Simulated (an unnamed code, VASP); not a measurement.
## Al in VASP and in the unnamed code

```xyz
12
Lattice="5.6344 0.0000 0.0000 -2.8172 4.8795 0.0000 0.0000 0.0000 20.0320" Properties=species:S:1:pos:R:3 pbc="T T T"
Al    1.4086    0.8133    4.0000
Al    0.0000    3.2530    4.0000
Al    4.2258    0.8133    4.0000
Al    2.8172    3.2530    4.0000
Al    0.0000    1.6265    6.2663
Al   -1.4086    4.0663    6.2663
Al    2.8172    1.6265    6.2663
Al    1.4086    4.0663    6.2663
Al    0.0000    0.0000    8.5320
Al   -1.4086    2.4398    8.5320
Al    2.8172    0.0000    8.5320
Al    1.4086    2.4398    8.5320
```

Alike in both runs: task single point; functional LDA; k mesh 6 × 6 × 1; occupations gaussian, width 0.1 eV; no spin polarisation.

|  | VASP | unnamed code |
| --- | --- | --- |
| version | VASP 6.6.1 | unnamed code |
| potentials or method | VASP PAW LDA potentials, release 64 (Al), cutoff 400 eV | scalar-relativistic, plane waves, PAW |
| valence electrons in the cell | 36 | 36 |

```csv
,VASP,unnamed code,unnamed code less VASP
gap on the k mesh at the Fermi level (eV),none,none,-
"work function, face that differs most (eV)",4.03,4.02,-0.009
```

LDA's correlation is that of Perdew and Zunger in VASP and of Perdew and Wang (1992) in the unnamed code. A gap of «none» marks a metal or a gap that the smearing closes. The unnamed code's warnings: xc potential rough in thin density.

Run times:

|  | VASP | unnamed code |
| --- | --- | --- |
| wall time | not given | 3.6 s |
| run on | 1 core | 1 thread |
| processor | AMD EPYC 7R43 (Zen 3) | AMD EPYC 9R45 (Zen 5) |
| launch command | `mpirun -np 1 vasp_std > vasp.out` | `dft run input.yaml --threads 1 --pin off --max-ram 3072MiB --backend cpu --events-out ev --progress --plain --runs-dir out` |

Each time is that of a single run on a host shared with other jobs, which can slow it. A time includes anything else that the run computed. The unnamed code was a development build. These times show the scale of the cost.
